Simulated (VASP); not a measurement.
# CuO (C2/c) in VASP: further runs, part 2 of 2

VASP 6.6.1. Earlier steps stand in the parts before.

### 3 Single point, PBEsol+U, collinear spin, ferromagnetic start

INCAR

```
PREC = Accurate
ENCUT = 600
EDIFF = 1E-6
ISMEAR = 0
SIGMA = 0.05
LREAL = False
LASPH = True
NELM = 200
ALGO = Normal
ISIF = 2
LWAVE = False
LCHARG = False
ISPIN = 2
MAGMOM = 0.69 0.69 0.36 0.36
LORBIT = 11
LMAXMIX = 4
LDAU = True
LDAUTYPE = 2
LDAUL = 2 -1
LDAUU = 6 0
LDAUJ = 0 0
LDAUPRINT = 1
GGA = PS
NBANDS = 29
GGA_COMPAT = False
```

KPOINTS

```
regular mesh
0
Gamma
  8 8 5
```

POSCAR

```
CuO
1.0
    2.3418496200     -1.7112997200      0.0000000000
    2.3418496200      1.7112997200      0.0000000000
   -0.8500298600      0.0000000000      5.0578691900
Cu O
2 2
Direct
    0.0000000000      0.5000000000      0.0000000000
    0.5000000000      0.0000000000      0.5000000000
    0.5816000000      0.4184000000      0.2500000000
    0.4184000000      0.5816000000      0.7500000000
```

Potentials or basis: VASP PAW PBE potentials, release 64 (Cu, O).

Run with:

```sh
$ cat potpaw_PBE.64/Cu/POTCAR potpaw_PBE.64/O/POTCAR > POTCAR
$ mpirun -np 1 vasp_std > vasp.out
```

OUTCAR:

```text
PREC = Accurate
   ENCUT = 600
   EDIFF = 1E-6
   ISMEAR = 0
   LREAL = False
   LASPH = True
   NELM = 200
   ISIF = 2
   ISPIN = 2
   LORBIT = 11
   GGA = PS

 ion  position               nearest neighbor table
   1  0.000  0.500  0.000-   3 1.95   4 1.95   4 1.96   3 1.96
   2  0.500  0.000  0.500-   4 1.95   3 1.95   4 1.96   3 1.96
   3  0.582  0.418  0.250-   2 1.95   1 1.95   2 1.96   1 1.96
   4  0.418  0.582  0.750-   1 1.95   2 1.95   2 1.96   1 1.96

  LATTYP: Found a base centered monoclinic cell.
 ALAT       =     4.6836992400
 B/A-ratio  =     0.7307470580
 C/A-ratio  =     1.0950319264
 COS(beta)  =    -0.1657365907

  Lattice vectors:

 A1 = (   2.3418496200,  -1.7112997200,   0.0000000000)
 A2 = (   2.3418496200,   1.7112997200,   0.0000000000)
 A3 = (  -0.8500298600,   0.0000000000,   5.0578691900)

Analysis of symmetry for initial positions (statically):
=====================================================================
 Subroutine PRICEL returns:
 Original cell was already a primitive cell.

 Routine SETGRP: Setting up the symmetry group for a
 base centered monoclinic supercell.

 Subroutine GETGRP returns: Found  4 space group operations
 (whereof  2 operations were pure point group operations)
 out of a pool of  4 trial point group operations.

The static configuration has the point symmetry S_2 .
 The point group associated with its full space group is C_2h.

Analysis of symmetry for dynamics (positions and initial velocities):
=====================================================================
 Subroutine PRICEL returns:
 Original cell was already a primitive cell.

 Routine SETGRP: Setting up the symmetry group for a
 base centered monoclinic supercell.

 Subroutine GETGRP returns: Found  4 space group operations
 (whereof  2 operations were pure point group operations)
 out of a pool of  4 trial point group operations.

The dynamic configuration has the point symmetry S_2 .
 The point group associated with its full space group is C_2h.

Analysis of structural, dynamic, and magnetic symmetry:
=====================================================================
 Subroutine PRICEL returns:
 Original cell was already a primitive cell.

 Routine SETGRP: Setting up the symmetry group for a
 base centered monoclinic supercell.

 Subroutine GETGRP returns: Found  4 space group operations
 (whereof  2 operations were pure point group operations)
 out of a pool of  4 trial point group operations.

[... 175 lines left out ...]
  o =  0.9770  v = -0.1081  0.4502 -0.0126  0.0138 -0.8861  0.0000  0.0000  0.0000  0.0000  0.0000      0.0000  0.0000  0.0000  0.0000  0.0000  0.0000  0.0000  0.0000  0.0000  0.0000
  o =  0.9798  v =  0.0000  0.0000  0.0000  0.0000  0.0000 -0.4954  0.1915 -0.8287  0.1185  0.1311      0.0000  0.0000  0.0000  0.0000  0.0000  0.0000  0.0000  0.0000  0.0000  0.0000
  o =  0.9823  v = -0.4936  0.1768 -0.8240  0.1385  0.1639  0.0000  0.0000  0.0000  0.0000  0.0000      0.0000  0.0000  0.0000  0.0000  0.0000  0.0000  0.0000  0.0000  0.0000  0.0000
  o =  1.0342  v = -0.0830 -0.5641  0.0068  0.7778 -0.2645  0.0000  0.0000  0.0000  0.0000  0.0000      0.0000  0.0000  0.0000  0.0000  0.0000  0.0000  0.0000  0.0000  0.0000  0.0000

atom =   2  type =  1  l = 2

 onsite density matrix

spin component  1

  0.9706  0.0010 -0.0065  0.0057 -0.0011
  0.0010  0.9948  0.0006  0.0256 -0.0085
 -0.0065  0.0006  0.9781  0.0004 -0.0011
  0.0057  0.0256  0.0004  1.0110 -0.0118
 -0.0011 -0.0085 -0.0011 -0.0118  0.9811

spin component  2

  0.9565 -0.0405 -0.0091 -0.0514  0.0177
 -0.0405  0.7866 -0.0034 -0.2632  0.0872
 -0.0091 -0.0034  0.9745 -0.0050  0.0003
 -0.0514 -0.2632 -0.0050  0.5971  0.1241
  0.0177  0.0872  0.0003  0.1241  0.9303

 occupancies and eigenvectors

  o =  0.3632  v =  0.0000  0.0000  0.0000  0.0000  0.0000  0.1135  0.5519  0.0113  0.7841 -0.2600      0.0000  0.0000  0.0000  0.0000  0.0000  0.0000  0.0000  0.0000  0.0000  0.0000
  o =  0.9588  v =  0.0000  0.0000  0.0000  0.0000  0.0000 -0.8505 -0.1413 -0.4575  0.2058 -0.0705      0.0000  0.0000  0.0000  0.0000  0.0000  0.0000  0.0000  0.0000  0.0000  0.0000
  o =  0.9660  v =  0.8585  0.1252  0.4642 -0.1757  0.0318  0.0000  0.0000  0.0000  0.0000  0.0000      0.0000  0.0000  0.0000  0.0000  0.0000  0.0000  0.0000  0.0000  0.0000  0.0000
  o =  0.9711  v =  0.0000  0.0000  0.0000  0.0000  0.0000 -0.0478 -0.2058  0.2151  0.4308  0.8506      0.0000  0.0000  0.0000  0.0000  0.0000  0.0000  0.0000  0.0000  0.0000  0.0000
  o =  0.9721  v =  0.0000  0.0000  0.0000  0.0000  0.0000  0.1266 -0.7723  0.2399  0.3785 -0.4321      0.0000  0.0000  0.0000  0.0000  0.0000  0.0000  0.0000  0.0000  0.0000  0.0000
  o =  0.9760  v = -0.0279  0.6574 -0.3245 -0.5872 -0.3419  0.0000  0.0000  0.0000  0.0000  0.0000      0.0000  0.0000  0.0000  0.0000  0.0000  0.0000  0.0000  0.0000  0.0000  0.0000
  o =  0.9770  v =  0.1081 -0.4502 -0.0126  0.0138 -0.8861  0.0000  0.0000  0.0000  0.0000  0.0000      0.0000  0.0000  0.0000  0.0000  0.0000  0.0000  0.0000  0.0000  0.0000  0.0000
  o =  0.9798  v =  0.0000  0.0000  0.0000  0.0000  0.0000  0.4954 -0.1915 -0.8287  0.1185  0.1311      0.0000  0.0000  0.0000  0.0000  0.0000  0.0000  0.0000  0.0000  0.0000  0.0000
  o =  0.9823  v = -0.4936  0.1768  0.8240 -0.1385 -0.1639  0.0000  0.0000  0.0000  0.0000  0.0000      0.0000  0.0000  0.0000  0.0000  0.0000  0.0000  0.0000  0.0000  0.0000  0.0000
  o =  1.0342  v =  0.0830  0.5641  0.0068  0.7778 -0.2645  0.0000  0.0000  0.0000  0.0000  0.0000      0.0000  0.0000  0.0000  0.0000  0.0000  0.0000  0.0000  0.0000  0.0000  0.0000

 number of electron      33.9999983 magnetization       1.9999964

 Free energy of the ion-electron system (eV)
  ---------------------------------------------------
  ext. energy  EPLUGINS =         0.00000000
  ---------------------------------------------------
  free energy    TOTEN  =       -17.97737783 eV

  energy without entropy =      -17.97737783  energy(sigma->0) =      -17.97737783

 E-fermi :   5.3550     XC(G=0): -12.1233

 val. band max:        5.0615201995   @ k =   0.5000   0.5000  -0.0000
 cond. band min:       5.5924543513   @ k =  -0.3750   0.3750   0.0000
 fundamental gap:      0.5309341519
 Fermi energy:         5.3549728141

 spin component 1

 k-point     1 :       0.0000    0.0000    0.0000
  band No.  band energies     occupation
      1     -14.2691      1.00000
      2     -12.8562      1.00000
      3      -3.3380      1.00000
      4      -2.7106      1.00000
      5      -2.3345      1.00000
      6      -0.7014      1.00000
[... 1529 lines left out ...]
     28      25.0631      0.00000
     29      26.5213      0.00000

 [... further k-points ...]
[... 5 lines left out ...]
  --------------------------------------------------------------------------------------
  -------------------------------------------------------------------------------------
  Total       -1.5912188     -0.9373410     -1.5633049      0.0000000      0.0000000      0.3235368
  in kB      -62.8865573    -37.0446542    -61.7833726      0.0000000      0.0000000     12.7864982
  external PRESSURE =     -53.9048614 kB  Pullay stress =       0.0000000 kB

 VOLUME and BASIS-vectors are now :
 -----------------------------------------------------------------------------
  energy-cutoff  :      600.00
  volume of cell :       40.54
      direct lattice vectors                 reciprocal lattice vectors
     2.341849620 -1.711299720  0.000000000     0.213506451 -0.292175587  0.035882078
     2.341849620  1.711299720  0.000000000     0.213506451  0.292175587  0.035882078
    -0.850029860  0.000000000  5.057869190     0.000000000  0.000000000  0.197711717

 POSITION                                       TOTAL-FORCE (eV/Angst)
 -----------------------------------------------------------------------------------
      1.17092      0.85565      0.00000        -0.000000     -0.000000      0.000000
      0.74591     -0.85565      2.52893        -0.000000     -0.000000      0.000000
      2.12934     -0.27928      1.26447        -0.000000      0.117856     -0.000000
      1.70433      0.27928      3.79340         0.000000     -0.117856      0.000000
 -----------------------------------------------------------------------------------
    total drift:                                0.000000     -0.000000     -0.000000

  FREE ENERGIE OF THE ION-ELECTRON SYSTEM (eV)
  ---------------------------------------------------
  free  energy   TOTEN  =       -17.9773778294 eV

  energy  without entropy=      -17.9773778294  energy(sigma->0) =      -17.97737783

 total charge

# of ion       s       p       d       tot
------------------------------------------
    1        0.380   0.398   9.159   9.936
    2        0.380   0.398   9.159   9.936
    3        1.546   3.427   0.000   4.973
    4        1.546   3.427   0.000   4.973
--------------------------------------------------
tot          3.853   7.649  18.317  29.819

 magnetization (x)

# of ion       s       p       d       tot
------------------------------------------
    1       -0.003   0.003   0.691   0.691
    2       -0.003   0.003   0.691   0.691
    3        0.019   0.255   0.000   0.274
    4        0.019   0.255   0.000   0.274
--------------------------------------------------
tot          0.032   0.517   1.381   1.930
```

Run time: 5.9 min. Hardware: 1 thread of Oxide Virtual Turin-like, shared host; peak memory 0.27 GiB.

Results:

| Quantity | Value |
| --- | --- |
| Free energy | -17.9774 eV |
| Pressure | -5.4 GPa |
| Largest force | 0.118 eV/Å |
| Band gap on the k mesh | 0.53 eV (least direct gap 0.59 eV) |
| Net moment | 2.00 μB per cell |
| Site moments | Cu +0.69; O +0.27 μB |
| Valence electrons inside the program's atomic spheres | Cu 9.94; O 4.97 |

Forces on the atoms (eV/Å):
```
Cu   0.000  0.000  0.000
Cu   0.000  0.000  0.000
O    0.000  0.118  0.000
O    0.000 -0.118  0.000
```

Levels at points of the mesh, in eV from the valence-band top:
Spin up:
| k point | band 15 | band 16 | band 17 | band 18 | band 19 | band 20 | band 21 | band 22 |
| --- | --- | --- | --- | --- | --- | --- | --- | --- |
| (0.00, 0.00, 0.00) | -2.50 | -2.09 | -0.63 | -0.14 | 1.70 | 6.43 | 8.30 | 13.76 |
| (0.50, 0.00, 0.00) | -2.95 | -1.99 | -1.04 | -0.75 | 5.18 | 6.70 | 7.24 | 11.38 |
| (0.50, 0.50, 0.00) | -3.31 | -3.10 | -1.76 | 0.00 | 3.75 | 7.24 | 8.95 | 10.38 |
Spin down:
```csv
k point,band 12,band 13,band 14,band 15,band 16,band 17,band 18,band 19,band 20,band 21
"(0.00, 0.00, 0.00)",-3.15,-2.81,-2.07,-1.99,-1.53,1.62,2.00,2.51,6.54,8.65
"(0.50, 0.00, 0.00)",-3.70,-3.07,-2.83,-2.41,-1.46,1.70,1.93,5.32,6.88,7.56
"(0.50, 0.50, 0.00)",-3.71,-3.52,-2.89,-2.56,-1.42,0.59,2.73,3.76,7.40,8.98
```

Eigenvalues of the final occupation matrices:
```
    site  spin  trace               eigenvalues
site 1 d     1   4.94  0.97 0.98 0.98 0.98 1.03
site 1 d     2   4.25  0.36 0.96 0.97 0.97 0.98
site 2 d     1   4.94  0.97 0.98 0.98 0.98 1.03
site 2 d     2   4.25  0.36 0.96 0.97 0.97 0.98
```

Caveat: the cell stands under tension; semilocal functionals underestimate gaps, and a narrow one can read as zero; the PAW data sets were made with another functional, which shifts forces and pressure a little. The state reached can hang on the start; a lower one may exist.
